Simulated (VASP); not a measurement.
Set up this calculation in VASP 6.6.1, as the native input.

* Task: relaxation of cell and atoms
* Functional: r2SCAN
* Potentials or basis: VASP PAW PBE potentials, release 64 (Tl_d)
* Cutoff: 550 eV
* k mesh: 9 × 9 × 9
* Occupations: fermi-dirac, width 0.05 eV
* Spin: no spin polarisation
* Dipole correction: no
* Further INCAR settings: ALGO = Normal; EDIFF = 1e-07; IBRION = 2; EDIFFG = -0.02; NSW = 80; ISIF = 3

Crystal: Tl.

```
CELL_PARAMETERS angstrom
1.95533 1.95533 1.95533
-1.95533 1.95533 1.95533
-1.95533 -1.95533 1.95533
ATOMIC_POSITIONS crystal
Tl 0.00000 0.00000 0.00000
```

This isn't the form of Tl at room conditions, which is hcp.

One way to write it, as run:

POSCAR

```
Tl
1.0
    1.9553340070      1.9553340070      1.9553340070
   -1.9553340070      1.9553340070      1.9553340070
   -1.9553340070     -1.9553340070      1.9553340070
Tl
1
Direct
    0.0000000000      0.0000000000      0.0000000000
```

INCAR.step1

```
SYSTEM = Tl
PREC = Accurate
ENCUT = 550
ISMEAR = -1
SIGMA = 0.05
LREAL = .False.
LASPH = .True.
NELM = 120
GGA = PE
ALGO = Normal
EDIFF = 1E-5
LWAVE = .True.
LCHARG = .False.
GGA_COMPAT = .False.
IBRION = 2
ISIF = 3
EDIFFG = -0.005
NELMIN = 4
NSW = 100
```

INCAR.step2

```
SYSTEM = Tl
PREC = Accurate
ENCUT = 550
EDIFF = 1E-7
ISMEAR = -1
SIGMA = 0.05
LREAL = .False.
LASPH = .True.
NELM = 120
ALGO = Normal
ISIF = 3
LWAVE = .False.
LCHARG = .False.
METAGGA = R2SCAN
LMIXTAU = .True.
IBRION = 2
NSW = 80
EDIFFG = -0.02
ISTART = 1
GGA_COMPAT = .False.
NELMIN = 4
```

KPOINTS

```
regular mesh
0
Gamma
  9 9 9
  0 0 0
```

Potentials or basis: VASP PAW PBE potentials, release 64 (Tl_d).

The run is started by

```console
$ cat potpaw_PBE.64/Tl_d/POTCAR > POTCAR
$ cp INCAR.step1 INCAR
$ mpirun -np 1 vasp_std > vasp.out
$ cp INCAR.step2 INCAR
$ mpirun -np 1 vasp_std > vasp.out
```

It gave:

| Property | Result |
| --- | --- |
| Pressure after relaxing | 0.0 GPa |
| Band gap on the k mesh | zero (an odd number of electrons rules out a gap without spin polarisation) |

Caveat: the PAW data sets were made with another functional, which shifts forces and pressure a little; spin-orbit coupling is left out, which moves the levels of the heavy elements.

Run time: 45 s on 1 thread of Intel Xeon 8481C (shared host), peak memory 0.17 GiB.
